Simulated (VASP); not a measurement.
Write the native input for VASP 6.6.1 that does the following.

```
Task                   : single point
Functional             : PBE
Potentials or basis    : VASP PAW PBE potentials, release 64 (Ru_pv, C)
Cutoff                 : 600 eV
k mesh                 : 5 × 5 × 5
Occupations            : gaussian, width 0.005 eV
Spin                   : no spin polarisation
Dipole correction      : no
Further INCAR settings : ALGO = Normal; EDIFF = 1e-06; NBANDS = 56
```

The structure of Ru3C lies in POSCAR:

```
Ru3C
1.0
    4.8250900000      0.0000000000      0.0000000000
   -2.4125450000      4.1786570000      0.0000000000
   -2.4125450000      1.3928860000      4.5640390000
Ru C
6 2
Direct
    0.5833000000      0.7500000000      0.7500000000
    0.2500000000      0.0833000000      0.7500000000
    0.9167000000      0.4167000000      0.7500000000
    0.4167000000      0.2500000000      0.2500000000
    0.7500000000      0.9167000000      0.2500000000
    0.0833000000      0.5833000000      0.2500000000
    0.0000000000      0.0000000000      0.0000000000
    0.5000000000      0.5000000000      0.5000000000
```

One way to write it, as run:

INCAR

```
SYSTEM = Ru3C
PREC = Accurate ; ENCUT = 600
EDIFF = 1E-6 ; ISMEAR = 0
SIGMA = 0.005 ; LREAL = .False.
LASPH = .True. ; NELM = 120
ALGO = Normal ; ISIF = 2
LWAVE = .False. ; LCHARG = .False.
GGA = PE ; NBANDS = 56
GGA_COMPAT = .False.
```

KPOINTS

```
Automatic mesh
0
Gamma
  5 5 5
  0 0 0
```

Potentials or basis: VASP PAW PBE potentials, release 64 (Ru_pv, C).

Launch:

```console
$ cat potpaw_PBE.64/Ru_pv/POTCAR potpaw_PBE.64/C/POTCAR > POTCAR
$ mpirun -np 1 vasp_std > vasp.out
```

It gave:

```
Pressure               : 24.2 GPa
Largest force          : 1.262 eV/Å
Band gap on the k mesh : zero (bands 46 and 47 overlap by 0.29 eV)
```

Caveat: the stress differs along the axes, from 21 to 31 GPa; forces of over 1 eV/Å act on the atoms, so gaps and moduli don't describe the material at rest.

Wall time 2.3 min on 1 thread of Intel Xeon 8481C, on a shared host, peak memory 0.31 GiB.
